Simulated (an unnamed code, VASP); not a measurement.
PbO2: VASP beside the unnamed code

The input INCAR:

```
PREC = Accurate
ENCUT = 520
EDIFF = 1E-6
ISMEAR = 1
SIGMA = 0.5
LREAL = False
LASPH = True
NELM = 120
ALGO = Normal
ISIF = 2
LWAVE = False
LCHARG = True
LDIPOL = True
IDIPOL = 3
DIPOL = 0.5 0.5 0.309
GGA = PS
LELF = True
LVHAR = True
LVACPOTAV = True
NBANDS = 20
GGA_COMPAT = False
NELMDL = -8
```

The input KPOINTS:

```
Automatic mesh
0
Gamma
  6 6 1
```

The input POSCAR:

```
PbO2
1.0
    3.2266568574      0.0000000000      0.0000000000
   -1.6133284287      2.7943668078      0.0000000000
    0.0000000000      0.0000000000     29.1605373616
Pb O
1 2
Direct
    0.3333333333      0.6666666667      0.3086362877
    0.6666666667      0.3333333333      0.3521443905
    0.6666666667      0.3333333333      0.2651281850
```

Input for the unnamed code:

```yaml
crystal:
  lattice:
    - [3.2266568574, 0.0, 0.0]
    - [-1.6133284287, 2.7943668078, 0.0]
    - [0.0, 0.0, 29.1605373616]
  atoms:
    - { symbol: Pb, position: [0.3333333333, 0.6666666667, 0.3086362877] }
    - { symbol: O, position: [0.6666666667, 0.3333333333, 0.3521443905] }
    - { symbol: O, position: [0.6666666667, 0.3333333333, 0.265128185] }
  periodic: [true, true, false]
kpoints:
  mp_grid: { grid: [6, 6, 1] }
hamiltonian:
  xc: pbesol
scf:
  occupations: { method: methfessel_paxton, width: 0.5 }
  n_extra_bands: 4
output:
  forces: true
  stress: true
  eigenvalues: true
```

Alike in both runs: task single point; functional PBEsol; k mesh 6 × 6 × 1; occupations methfessel-paxton of order 1, width 0.5 eV; no spin polarisation.

```csv
,VASP,unnamed code
version,VASP 6.6.1,unnamed code
potentials or method,"VASP PAW PBE potentials, release 64 (Pb_d, O)",plane waves
plane-wave cutoff (eV),520,420
valence electrons in the cell,26,26
```

|  | VASP | unnamed code | unnamed code less VASP |
| --- | --- | --- | --- |
| rms of the force components (eV/Å) | 0.045 | 0.025 | -0.0208 |

VASP's potentials were made for PBE, not for PBEsol. Atom by atom the forces differ by 0.021 eV/Å (rms over components). With one functional, cell and mesh, what is left measures potentials, basis and numerics.

The k mesh is coarse, so the values compare programs but aren't converged. Spin-orbit coupling is off throughout.

Run times:

- unnamed code: 1.3 s of wall time on 4 threads of an Arm Neoverse V2, started by `dft run input.yaml --threads 4 --pin off --max-ram 4608MiB --backend cpu --events-out ev --progress --plain --runs-dir out`.

Each run was timed once on a host shared with other jobs, which can slow it. A run may also have computed things that aren't shown. The unnamed code was a development build.
